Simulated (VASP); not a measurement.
A run of VASP 6.6.1:

File INCAR:

```
ALGO = Normal ; EDIFF = 1E-6
ENCUT = 600 ; GGA = PS
GGA_COMPAT = F ; ISIF = 2
ISMEAR = 0 ; LASPH = T
LCHARG = F ; LREAL = F
LWAVE = F ; NBANDS = 20
NELM = 120 ; PREC = Accurate
SIGMA = 0.05
```

Contents of KPOINTS:

```
k-points
0
Gamma
  7 7 7
```

The input POSCAR:

```
Al2O3
1.0
    1.5008430000      0.8665120000      5.6802132900
   -1.5008430000      0.8665120000      5.6802132900
    0.0000000000     -1.7330250000      5.6802132900
Al O
2 3
Direct
    0.8070610000      0.8070610000      0.8070610000
    0.3067400000      0.3067400000      0.3067400000
    0.9718270000      0.9718270000      0.9718270000
    0.4178760000      0.4178760000      0.4178760000
    0.1934950000      0.1934950000      0.1934950000
```

Potentials or basis: VASP PAW PBE potentials, release 64 (Al, O).

The run is started by

```console
$ cat potpaw_PBE.64/Al/POTCAR potpaw_PBE.64/O/POTCAR > POTCAR
$ mpirun -np 1 vasp_std > vasp.out
```

Hardware: 1 thread of Intel(R) Xeon(R) Platinum 8375C CPU @ 2.90GHz (Ice Lake), on a shared host.

**Question.** Estimate the wall time of this run.

**Answer.** It took 2.5 min on 1 thread of Intel(R) Xeon(R) Platinum 8375C CPU @ 2.90GHz (Ice Lake) (shared host), peak memory 0.3 GiB. Counts: scf iterations 13, k points 44.
